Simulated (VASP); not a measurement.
# Ir (I4/mmm) in VASP: a series of runs

Ir is run at these levels: PBE; tasks: single point.

Program: VASP 6.6.1. These are calculated values, not measurements. Logs are shortened: lines on timing, memory, paths and dates and some standing lists are left out, and cuts for length are marked.

## 1. The cell of the first run

It takes space group I4/mmm (No. 139, tetragonal). The conventional cell has a = 2.727 Å, b = 2.727 Å, c = 3.831 Å, α = 90.00°, β = 90.00°, γ = 90.00°. Ir (site symmetry 4/mmm) has 12 Ir at 2.72 to 2.73 Å within 3.6 Å.

## 2. Single point, PBE

Input file INCAR:

```
PREC     = Accurate       # precision mode
ENCUT    = 500            # plane-wave cutoff, eV
EDIFF    = 1E-6           # SCF threshold, eV
ISMEAR   = -1             # smearing method
SIGMA    = 0.1            # smearing width, eV
LREAL    = F              # projectors in reciprocal space
LASPH    = T              # aspherical terms in the spheres
NELM     = 120            # most SCF steps
ALGO     = Normal         # electronic algorithm
ISIF     = 2              # what is computed and relaxed
LWAVE    = F              # write WAVECAR
LCHARG   = F              # write CHGCAR
GGA      = PE             # functional
NBANDS   = 10             # bands
GGA_COMPAT= F
```

Input file KPOINTS:

```
regular mesh
0
Gamma
  15 15 15
```

Input file POSCAR:

```
Ir
1.0
    0.0000000000      1.9283706667      1.9156000000
    1.9283706667      0.0000000000      1.9156000000
    1.9283706667      1.9283706667      0.0000000000
Ir
1
Direct
    0.0000000000      0.0000000000      0.0000000000
```

Potentials or basis: VASP PAW PBE potentials, release 64 (Ir).

Run with:

```console
$ cat potpaw_PBE.64/Ir/POTCAR > POTCAR
$ mpirun -np 1 vasp_std > vasp.out
```

OUTCAR:

```text
PREC = Accurate
   ENCUT = 500
   EDIFF = 1E-6
   ISMEAR = -1
   LREAL = F
   LASPH = T
   NELM = 120
   ISIF = 2
   GGA = PE

 ion  position               nearest neighbor table
   1  0.000  0.000  0.000-

  LATTYP: Found a body centered tetragonal cell.
 ALAT       =     2.7271279501
 C/A-ratio  =     1.4048479096

  Lattice vectors:

 A1 = (   0.0000000000,  -1.9283706667,  -1.9156000000)
 A2 = (   0.0000000000,   1.9283706667,  -1.9156000000)
 A3 = (   1.9283706667,   0.0000000000,   1.9156000000)

Analysis of symmetry for initial positions (statically):
=====================================================================
 Subroutine PRICEL returns:
 Original cell was already a primitive cell.

 Routine SETGRP: Setting up the symmetry group for a
 body centered tetragonal supercell.

 Subroutine GETGRP returns: Found 16 space group operations
 (whereof 16 operations were pure point group operations)
 out of a pool of 16 trial point group operations.

The static configuration has the point symmetry D_4h.

Analysis of symmetry for dynamics (positions and initial velocities):
=====================================================================
 Subroutine PRICEL returns:
 Original cell was already a primitive cell.

 Routine SETGRP: Setting up the symmetry group for a
 body centered tetragonal supercell.

 Subroutine GETGRP returns: Found 16 space group operations
 (whereof 16 operations were pure point group operations)
 out of a pool of 16 trial point group operations.

The dynamic configuration has the point symmetry D_4h.

 Subroutine INISYM returns: Found 16 space group operations
 (whereof 16 operations are pure point group operations),
 and found     1 'primitive' translations

----------------------------------------------------------------------------------------

                                     Primitive cell

  volume of cell :      14.2468

  direct lattice vectors                    reciprocal lattice vectors
     0.000000000  1.928370667  1.915600000    -0.259286251  0.259286251  0.261014826
     1.928370667  0.000000000  1.915600000     0.259286251 -0.259286251  0.261014826
     1.928370667  1.928370667  0.000000000     0.259286251  0.259286251 -0.261014826

  length of vectors
     2.718112725  2.718112725  2.727127950     0.450097166  0.450097166  0.450097166

  position of ions in fractional coordinates (direct lattice)
     0.000000000  0.000000000  0.000000000

  ion indices of the primitive-cell ions
   primitive index   ion index
                 1           1

----------------------------------------------------------------------------------------

 KPOINTS: regular mesh

Automatic generation of k-mesh.
 Grid dimensions read from file:
 generate k-points for:   15   15   15

 Generating k-lattice:

  Cartesian coordinates                     Fractional coordinates (reciprocal lattice)
    -0.017285750  0.017285750  0.017400988     0.066666667  0.000000000  0.000000000
     0.017285750 -0.017285750  0.017400988     0.000000000  0.066666667  0.000000000
     0.017285750  0.017285750 -0.017400988     0.000000000  0.000000000  0.066666667

  Length of vectors
     0.030006478  0.030006478  0.030006478

  Shift w.r.t. Gamma in fractional coordinates (k-lattice)
     0.000000000  0.000000000  0.000000000

 Subroutine IBZKPT returns following result:
 ===========================================

 Found    288 irreducible k-points:

 Following reciprocal coordinates:
            Coordinates               Weight
  0.000000  0.000000  0.000000      1.000000
  0.066667  0.000000  0.000000      8.000000
  0.133333  0.000000  0.000000      8.000000
  0.200000  0.000000  0.000000      8.000000
  0.266667  0.000000  0.000000      8.000000
  0.333333  0.000000  0.000000      8.000000
[... 16 lines left out ...]
  0.133333  0.133333  0.000000      2.000000
  0.200000  0.133333  0.000000      8.000000
 [... further k-points ...]
   k-points           NKPTS =    288   k-points in BZ     NKDIM =    288   number of bands    NBANDS=     10
   number of dos      NEDOS =    301   number of ions     NIONS =      1
   total plane-waves  NPLWV =   8000
   dimension x,y,z NGX =    20 NGY =   20 NGZ =   20
   dimension x,y,z NGXF=    40 NGYF=   40 NGZF=   40
   ions per type =               1
   NGX,Y,Z   is equivalent  to a cutoff of  12.23, 12.23, 12.19 a.u.
   NGXF,Y,Z  is equivalent  to a cutoff of  24.46, 24.46, 24.38 a.u.
 SYSTEM =  unknown system
   PREC   = accura    normal or accurate (medium, high low for compatibility)
   ISTART =      0    job   : 0-new  1-cont  2-samecut
   ICHARG =      2    charge: 1-file 2-atom 10-const
   ISPIN  =      1    spin polarized calculation?
   LNONCOLLINEAR =      F non collinear calculations
   LSORBIT =      F    spin-orbit coupling
   LASPH  =      T    aspherical Exc in radial PAW
   ENCUT  =  500.0 eV  36.75 Ry    6.06 a.u.   4.96  4.96  4.97*2*pi/ulx,y,z
   NELM   =    120;   NELMIN=  2; NELMDL= -5     # of ELM steps
   EDIFF  = 0.1E-05   stopping-criterion for ELM
   LREAL  =      F    real-space projection
   EDIFFG = 0.1E-04   stopping-criterion for IOM
   NSW    =      0    number of steps for IOM
   IBRION =     -1    ionic relax: 0-MD 1-quasi-New 2-CG
   NFREE  =      0    steps in history (QN), initial steepest desc. (CG)
   ISIF   =      2    stress and relaxation
   ISYM   =      2    0-nonsym 1-usesym 2-fastsym
   POTIM  = 0.5000    time-step for ionic-motion
   TEBEG  =    0.0;   TEEND  =   0.0 temperature during run
   PSTRESS=    0.0 pullay stress
   NELECT =       9.0000    total number of electrons
   NUPDOWN=      -1.0000    fix difference up-down
   EMIN   =  10.00;   EMAX   =-10.00  energy-range for DOS
   EFERMI =   0.00;   METHOD = LEGACY
   ISMEAR =    -1;   SIGMA  =   0.10  broadening in eV -4-tet -1-fermi 0-gaus
   EFERMI_NEDOS =   21; number of points for ismear=-14 and -15
   IALGO  =     38    algorithm
   IMIX   =      4    mixing-type and parameters
     AMIX     =   0.40;   BMIX     =  1.00
     AMIX_MAG =   1.60;   BMIX_MAG =  1.00
  volume/ion in A,a.u.               =      14.25        96.14
  Fermi-wavevector in a.u.,A,eV,Ry     =   1.404700  2.654499 26.846789  1.973183
  Thomas-Fermi vector in A             =   2.527236
   LORBIT       =      0    0 simple, 1 ext, 2 COOP (PROOUT), +10 PAW based schemes
   GGA     = PE    functional components
   LHFCALC =     F    Hartree Fock is set to
   AEXX    =    0.0000 exact exchange contribution
   IVDW    =     0    specifies the selected vdW correction
   LEPSILON=     F    determine dielectric tensor
   LRPA    =     F    only Hartree local field effects (RPA)
 non-spin polarized calculation
  energy-cutoff  :      500.00
  volume of cell :       14.25
 maximum number of plane-waves:       375
   NGX =  9   NGY =  9   NGZ =  9

 number of electron       9.0000000 magnetization

 Free energy of the ion-electron system (eV)
  ---------------------------------------------------
  ext. energy  EPLUGINS =         0.00000000
  ---------------------------------------------------
  free energy    TOTEN  =        -8.86403848 eV

  energy without entropy =       -8.83589512  energy(sigma->0) =       -8.84996680

 E-fermi :  10.2929     XC(G=0): -13.9468

 val. band max:       10.2856628562   @ k =  -0.3333   0.3333   0.0000
 cond. band min:      10.3006747083   @ k =  -0.4000   0.4667   0.0667
 fundamental gap:      0.0150118522
 Fermi energy:        10.2928675879

 k-point     1 :       0.0000    0.0000    0.0000
  band No.  band energies     occupation
      1      -0.7590      2.00000
      2       6.4119      2.00000
      3       6.4119      2.00000
      4       6.4970      2.00000
      5       9.0410      1.99999
      6       9.1547      1.99998
      7      24.6258      0.00000
      8      30.0983      0.00000
      9      30.0983      0.00000
     10      30.3100      0.00000

 k-point     2 :       0.0667    0.0000    0.0000
  band No.  band energies     occupation
      1      -0.5630      2.00000
      2       6.3305      2.00000
      3       6.4963      2.00000
      4       6.5595      2.00000
      5       8.9895      2.00000
      6       9.0987      1.99999
      7      24.9625      0.00000
      8      29.1553      0.00000
      9      30.4190      0.00000
     10      30.5651      0.00000

 k-point     3 :       0.1333    0.0000    0.0000
  band No.  band energies     occupation
      1      -0.0049      2.00000
      2       6.0894      2.00000
      3       6.6994      2.00000
      4       6.7608      2.00000
      5       8.9023      2.00000
      6       8.9957      2.00000
      7      25.8407      0.00000
      8      27.3542      0.00000
      9      31.3384      0.00000
     10      31.4838      0.00000

 k-point     4 :       0.2000    0.0000    0.0000
  band No.  band energies     occupation
      1       0.8064      2.00000
      2       5.8845      2.00000
      3       6.8562      2.00000
      4       6.9289      2.00000
      5       8.9791      2.00000
      6       9.0412      1.99999
      7      25.4327      0.00000
      8      26.8751      0.00000
      9      32.7251      0.00000
     10      32.8697      0.00000
[... 222 lines left out ...]
 k-point    22 :      -0.0667    0.0667    0.0000
  band No.  band energies     occupation
      1      -0.2468      2.00000
      2       6.1318      2.00000
      3       6.6151      2.00000
      4       6.7491      2.00000
      5       8.7623      2.00000
      6       9.1800      1.99997
      7      25.4891      0.00000
      8      28.2653      0.00000
      9      30.4776      0.00000
     10      31.2346      0.00000

 k-point    23 :       0.1333    0.1333    0.0000
  band No.  band energies     occupation
      1       0.2621      2.00000
      2       5.7574      2.00000
      3       6.9965      2.00000
      4       6.9965      2.00000
      5       8.3259      2.00000
      6       9.3472      1.99984
      7      26.3608      0.00000
      8      28.4954      0.00000
      9      30.3104      0.00000
     10      30.3104      0.00000

 k-point    24 :       0.2000    0.1333    0.0000
  band No.  band energies     occupation
      1       0.8923      2.00000
      2       5.4324      2.00000
      3       7.2097      2.00000
      4       7.2813      2.00000
      5       8.1313      2.00000
      6       9.5175      1.99914
      7      27.2978      0.00000
      8      27.3410      0.00000
      9      30.3887      0.00000
     10      30.9448      0.00000

 [... further k-points ...]
[... 5 lines left out ...]
  --------------------------------------------------------------------------------------
  -------------------------------------------------------------------------------------
  Total        0.5473284      0.5473284      0.7711550      0.0000000     -0.0000000      0.0000000
  in kB       61.5520820     61.5520820     86.7234187      0.0000000     -0.0000000      0.0000000
  external PRESSURE =      69.9425276 kB  Pullay stress =       0.0000000 kB

 VOLUME and BASIS-vectors are now :
 -----------------------------------------------------------------------------
  energy-cutoff  :      500.00
  volume of cell :       14.25
      direct lattice vectors                 reciprocal lattice vectors
     0.000000000  1.928370667  1.915600000    -0.259286251  0.259286251  0.261014826
     1.928370667  0.000000000  1.915600000     0.259286251 -0.259286251  0.261014826
     1.928370667  1.928370667  0.000000000     0.259286251  0.259286251 -0.261014826

 POSITION                                       TOTAL-FORCE (eV/Angst)
 -----------------------------------------------------------------------------------
      0.00000      0.00000      0.00000        -0.000000      0.000000      0.000000
 -----------------------------------------------------------------------------------
    total drift:                                0.000000      0.000000     -0.000000

  FREE ENERGIE OF THE ION-ELECTRON SYSTEM (eV)
  ---------------------------------------------------
  free  energy   TOTEN  =        -8.8640384823 eV

  energy  without entropy=       -8.8358951199  energy(sigma->0) =       -8.84996680
```

Wall time 39 s (1 thread of Intel Xeon (Emerald Rapids), shared host); peak memory 0.16 GiB.

Results:

- Free energy: -8.8640 eV
- Pressure: 7.0 GPa
- Band gap on the k mesh: zero (an odd number of electrons rules out a gap without spin polarisation)

Caveat: the cell stands under pressure; spin-orbit coupling is left out, which moves the levels of the heavy elements.

## 3. Single point, PBE

This run uses another cell than the first one, of 13.78 Å³/atom.

Input file INCAR:

```
PREC = Accurate
ENCUT = 500
EDIFF = 1E-6
ISMEAR = -1
SIGMA = 0.1
LREAL = False
LASPH = True
NELM = 120
ALGO = Normal
ISIF = 2
LWAVE = False
LCHARG = False
GGA = PE
NBANDS = 10
GGA_COMPAT = False
```

Input file KPOINTS:

```
Automatic mesh
0
Gamma
  15 15 15
```

Input file POSCAR:

```
Ir
1.0
    0.0000000000      1.8964440000      1.9156000000
    1.8964440000      0.0000000000      1.9156000000
    1.8964440000      1.8964440000      0.0000000000
Ir
1
Direct
    0.0000000000      0.0000000000      0.0000000000
```

Potentials or basis: VASP PAW PBE potentials, release 64 (Ir).

Run with:

```console
$ cat potpaw_PBE.64/Ir/POTCAR > POTCAR
$ mpirun -np 1 vasp_std > vasp.out
```

OUTCAR:

```text
PREC = Accurate
   ENCUT = 500
   EDIFF = 1E-6
   ISMEAR = -1
   LREAL = False
   LASPH = True
   NELM = 120
   ISIF = 2
   GGA = PE

 ion  position               nearest neighbor table
   1  0.000  0.000  0.000-

  LATTYP: Found a body centered tetragonal cell.
 ALAT       =     2.6819768251
 C/A-ratio  =     1.4284985479

  Lattice vectors:

 A1 = (  -1.8964440000,   0.0000000000,   1.9156000000)
 A2 = (   1.8964440000,   0.0000000000,   1.9156000000)
[... 481 lines left out ...]
      1       1.1385      2.00000
      2       5.6798      2.00000
      3       7.6392      2.00000
      4       7.7893      2.00000
      5       8.5117      2.00000
      6      10.1827      1.99827
      7      27.9333      0.00000
      8      28.1161      0.00000
      9      31.3404      0.00000
     10      31.8192      0.00000

 [... further k-points ...]
[... 5 lines left out ...]
  --------------------------------------------------------------------------------------
  -------------------------------------------------------------------------------------
  Total        1.9249613      1.9249613      1.5597694      0.0000000      0.0000000      0.0000000
  in kB      223.8297056    223.8297056    181.3661007      0.0000000      0.0000000      0.0000000
  external PRESSURE =     209.6751707 kB  Pullay stress =       0.0000000 kB

 VOLUME and BASIS-vectors are now :
 -----------------------------------------------------------------------------
  energy-cutoff  :      500.00
  volume of cell :       13.78
      direct lattice vectors                 reciprocal lattice vectors
     0.000000000  1.896444000  1.915600000    -0.263651339  0.263651339  0.261014826
     1.896444000  0.000000000  1.915600000     0.263651339 -0.263651339  0.261014826
     1.896444000  1.896444000  0.000000000     0.263651339  0.263651339 -0.261014826

 POSITION                                       TOTAL-FORCE (eV/Angst)
 -----------------------------------------------------------------------------------
      0.00000      0.00000      0.00000         0.000000      0.000000      0.000000
 -----------------------------------------------------------------------------------
    total drift:                                0.000000     -0.000000     -0.000000

  FREE ENERGIE OF THE ION-ELECTRON SYSTEM (eV)
  ---------------------------------------------------
  free  energy   TOTEN  =        -8.8229111157 eV

  energy  without entropy=       -8.7962715204  energy(sigma->0) =       -8.80959132
```

OSZICAR:

```text
N       E                     dE             d eps       ncg     rms          rms(c)
DAV:   1     0.469329073983E+02    0.46933E+02   -0.42715E+03  5800   0.794E+02
DAV:   2    -0.847212253392E+01   -0.55405E+02   -0.52763E+02  5900   0.196E+02
DAV:   3    -0.935631046766E+01   -0.88419E+00   -0.88160E+00  6776   0.297E+01
DAV:   4    -0.936422503460E+01   -0.79146E-02   -0.79132E-02  6578   0.258E+00
DAV:   5    -0.936438343621E+01   -0.15840E-03   -0.15840E-03  6718   0.348E-01    0.164E+01
DAV:   6    -0.892097386004E+01    0.44341E+00   -0.72025E-01  6450   0.105E+01    0.692E+00
DAV:   7    -0.882923011086E+01    0.91744E-01   -0.26503E-01  6896   0.589E+00    0.145E+00
DAV:   8    -0.882605325514E+01    0.31769E-02   -0.21694E-03  6260   0.506E-01    0.991E-01
DAV:   9    -0.882290576696E+01    0.31475E-02   -0.21144E-03  6478   0.647E-01    0.172E-02
DAV:  10    -0.882291020277E+01   -0.44358E-05   -0.12369E-05  8204   0.331E-02    0.243E-02
DAV:  11    -0.882291111574E+01   -0.91297E-06   -0.89178E-07  4212   0.108E-02
   1 F= -.88229111E+01 E0= -.88095913E+01  d E =-.266396E-01
```

It took 28 s on 1 thread of Intel Xeon 8481C, shared host; peak memory 0.16 GiB.

What came out:

```yaml
Free_energy: -8.8229 eV
Pressure: 21.0 GPa
Band_gap_on_the_k_mesh: zero (an odd number of electrons rules out a gap without spin polarisation)
```

Caveat: the cell stands under pressure; spin-orbit coupling is left out, which moves the levels of the heavy elements.

## 4. Single point, PBE

This run uses another cell than the first one, of 14.34 Å³/atom.

Input file INCAR:

```
SYSTEM = Ir
PREC = Accurate
ENCUT = 500
EDIFF = 1E-6
ISMEAR = -1
SIGMA = 0.1
LREAL = .False.
LASPH = .True.
NELM = 120
ALGO = Normal
ISIF = 2
LWAVE = .False.
LCHARG = .False.
GGA = PE
NBANDS = 10
GGA_COMPAT = .False.
```

Input file KPOINTS:

```
regular mesh
0
Gamma
  15 15 15
  0 0 0
```

Input file POSCAR:

```
Ir
1.0
    0.0000000000      1.9347560000      1.9156000000
    1.9347560000      0.0000000000      1.9156000000
    1.9347560000      1.9347560000      0.0000000000
Ir
1
Direct
    0.0000000000      0.0000000000      0.0000000000
```

Run with:

```console
$ cat potpaw_PBE.64/Ir/POTCAR > POTCAR
$ mpirun -np 1 vasp_std > vasp.out
```

Run time: 58 s. Hardware: 1 thread of Intel Xeon 8481C, shared host; peak memory 0.16 GiB.

It converged, with:

```
Free energy            : -8.8669 eV
Pressure               : 4.5 GPa
Band gap on the k mesh : zero (an odd number of electrons rules out a gap without spin polarisation)
```

Stress tensor (GPa, compression positive):
```
3.28 0.00 0.00
0.00 3.28 0.00
0.00 0.00 6.96
```

Levels at points of the mesh, in eV from the Fermi level:
```tsv
k point	band 2	band 3	band 4	band 5	band 6	band 7
(0.00, 0.00, 0.00)	-3.85	-3.85	-3.73	-1.27	-1.10	14.35
```

Caveat: the cell stands under pressure; spin-orbit coupling is left out, which moves the levels of the heavy elements.

## 5. Summary

```csv
cell,gap on the mesh (eV),pressure (GPa)
"a = 2.718, b = 2.718, c = 2.727 Å, angles 59.9, 59.9, 60.2°, 1 atom",none,7.0
"a = 2.696, b = 2.696, c = 2.682 Å, angles 60.2, 60.2, 59.7°, 1 atom",none,21.0
"a = 2.723, b = 2.723, c = 2.736 Å, angles 59.8, 59.8, 60.3°, 1 atom",none,4.5
```

Alike in all rows: task single point; level PBE; potentials or basis VASP PAW PBE potentials, release 64 (Ir); no spin polarisation; k mesh 15 × 15 × 15; cutoff (eV) 500; smearing fermi-dirac 0.1 eV.

Caveats: the cell stands under pressure; spin-orbit coupling is left out, which moves the levels of the heavy elements.

Total energies depend on the potentials used, so only differences within one code and one set of settings carry meaning.

The gap in the log of VASP goes by the Fermi energy; the results here count the filled bands.